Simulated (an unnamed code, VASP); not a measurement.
**One calculation of TaN, two programs**

The input INCAR:

```
SYSTEM = TaN
  ALGO = Normal
  EDIFF = 1E-6
  ENCUT = 520
  GGA = PS
  ISIF = 2
  ISMEAR = 0
  LASPH = .TRUE.
  LCHARG = .FALSE.
  LREAL = .FALSE.
  LWAVE = .FALSE.
  NBANDS = 24
  NELM = 60
  PREC = Accurate
  SIGMA = 0.1
```

KPOINTS

```
k-points
0
G
  16 16 12
  0 0 0
```

File POSCAR:

```
TaN
1.0
    2.1878447014      2.1878447014      0.0000000000
   -2.1878447014      2.1878447014      0.0000000000
    0.0000000000      0.0000000000      4.1787833797
Ta N
2 2
Direct
    0.5000000000      0.5000000000      0.0000000000
    0.0000000000      0.0000000000      0.5000000000
    0.0000000000      0.0000000000      0.0000000000
    0.5000000000      0.5000000000      0.5000000000
```

Input for the unnamed code:

```yaml
crystal:
  lattice:
    - [2.1878447014, 2.1878447014, 0.0]
    - [-2.1878447014, 2.1878447014, 0.0]
    - [0.0, 0.0, 4.1787833797]
  atoms:
    - { symbol: Ta, position: [0.5, 0.5, 0.0] }
    - { symbol: Ta, position: [0.0, 0.0, 0.5] }
    - { symbol: "N", position: [0.0, 0.0, 0.0] }
    - { symbol: "N", position: [0.5, 0.5, 0.5] }
basis:
  ecutwfc: 420
kpoints:
  mp_grid: { grid: [16, 16, 12] }
hamiltonian:
  xc: pbesol
scf:
  occupations: { method: gaussian, width: 0.1 }
output:
  forces: true
  stress: true
  eigenvalues: true
```

Change from the starting cell: strain along c alone, the other axes held, atoms relaxed: -4.5 %.

Alike in both runs: task single point; functional PBEsol; k mesh 16 × 16 × 12; occupations gaussian, width 0.1 eV; no spin polarisation.

|  | VASP | unnamed code |
| --- | --- | --- |
| version | VASP 6.6.1 | unnamed code |
| potentials or method | VASP PAW PBE potentials, release 64 (Ta_pv, N) | scalar-relativistic, plane waves, PAW |
| plane-wave cutoff (eV) | 520 | 420 |
| valence electrons in the cell | 32 | 36 |

```csv
,VASP,unnamed code,unnamed code less VASP
gap on the k mesh at the Fermi level (eV),none,none,-
pressure (GPa),21.5,20.2,-1.31
"traceless stress, the component that is largest in VASP (GPa)",26.52,26.25,-0.276
```

VASP's potentials were made for PBE, not for PBEsol. A gap of «none» marks a metal or a gap that the smearing closes. With one functional, cell and mesh, what is left measures potentials, basis and numerics. VASP's potentials hold 32 valence electrons a cell and the unnamed code's 36, so a difference there can come from the potentials and not from the codes.

Spin-orbit coupling is off throughout.

Time and hardware:

- unnamed code: 15 s of wall time on 1 thread of an Intel Xeon 6975P-C (Granite Rapids), started by `dft run input.yaml --threads 1 --pin off --max-ram 2560MiB --backend cpu --events-out ev --progress --plain --runs-dir out`.

Each run was timed once on a host shared with other jobs, which can slow it. A time includes anything else that the run computed. The unnamed code was a development build. These times show the scale of the cost.
